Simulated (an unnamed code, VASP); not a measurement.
## Two plane-wave programs on BaO

File POSCAR:

```
BaO
1.0
    3.9414114873      0.0000000000      0.0000000000
    0.0000000000      3.9414114873      0.0000000000
    0.0000000000      0.0000000000      5.5739975803
Ba O
2 2
Direct
    0.0000000000      0.0000000000      0.0000000000
    0.5000000000      0.5000000000      0.5000000000
    0.5000000000      0.5000000000      0.0000000000
    0.0000000000      0.0000000000      0.5000000000
```

INCAR.step1

```
  PREC = Accurate
  ENCUT = 520
  EDIFF = 1E-5
  ISMEAR = 0
  SIGMA = 0.01
  LREAL = F
  LASPH = T
  NELM = 120
  ALGO = Normal
  ISIF = 2
  LWAVE = T
  LCHARG = F
  NBANDS = 24
  GGA = PE
  GGA_COMPAT = F
```

Contents of INCAR.step2:

```
  PREC = Accurate
  ENCUT = 520
  EDIFF = 1E-6
  ISMEAR = 0
  SIGMA = 0.01
  LREAL = F
  LASPH = T
  NELM = 120
  ALGO = Normal
  ISIF = 2
  LWAVE = F
  LCHARG = F
  GGA = PE
  LHFCALC = T
  HFSCREEN = 0.2079
  PRECFOCK = Normal
  NBANDS = 24
  ISTART = 1
  GGA_COMPAT = F
```

Contents of KPOINTS:

```
Automatic mesh
0
Gamma
  4 4 4
```

Input for the unnamed code:

```yaml
crystal:
  lattice:
    - [3.9414114873, 0.0, 0.0]
    - [0.0, 3.9414114873, 0.0]
    - [0.0, 0.0, 5.5739975803]
  atoms:
    - { symbol: Ba, position: [0.0, 0.0, 0.0] }
    - { symbol: Ba, position: [0.5, 0.5, 0.5] }
    - { symbol: O, position: [0.5, 0.5, 0.0] }
    - { symbol: O, position: [0.0, 0.0, 0.5] }
basis:
  ecutwfc: 420
kpoints:
  mp_grid: { grid: [4, 4, 4] }
  band_path:
    path:
      - [0.0, 0.0, 0.0]
      - [0.5, 0.5, 0.0]
      - [0.625, 0.375, 0.25]
      - [0.75, 0.0, 0.0]
      - [0.5, 0.0, 0.5]
      - [0.75, 0.25, 0.0]
    npoints: 1
hamiltonian:
  xc: hse06
  pseudopotentials: { kind: paw }
scf:
  occupations: { method: fixed }
  n_extra_bands: 5
output:
  forces: true
  stress: true
  eigenvalues: true
```

Alike in both runs: task single point; functional HSE06; k mesh 4 × 4 × 4; no spin polarisation.

|  | VASP | unnamed code |
| --- | --- | --- |
| version | VASP 6.6.1 | unnamed code |
| potentials or method | VASP PAW PBE potentials, release 64 (Ba_sv, O) | scalar-relativistic, plane waves, PAW |
| plane-wave cutoff (eV) | 520 | 420 |
| occupations | gaussian, width 0.01 eV | fixed |
| valence electrons in the cell | 32 | 32 |

|  | VASP | unnamed code | unnamed code less VASP |
| --- | --- | --- | --- |
| gap on the k mesh at the Fermi level (eV) | 3.31 | 3.37 | +0.065 |
| least direct gap on the mesh (eV) | 3.31 | 3.37 | +0.065 |
| pressure (GPa) | -0.1 | -1.6 | -1.49 |

The unnamed code's warnings: stress exchange threshold loose, stress scf threshold loose.

Spin-orbit coupling is off throughout.

Cost of the runs:

- unnamed code: 119 s of wall time on 4 threads of an Intel Xeon at 2.5 GHz (Skylake/Cascade Lake), started by `dft run input.yaml --threads 4 --pin off --max-ram 10240MiB --backend cpu --events-out ev --progress --plain --runs-dir out`.

Each time is that of a single run on a shared host, so it is rough. A time includes anything else that the run computed. The unnamed code was a development build. These times show the scale of the cost.
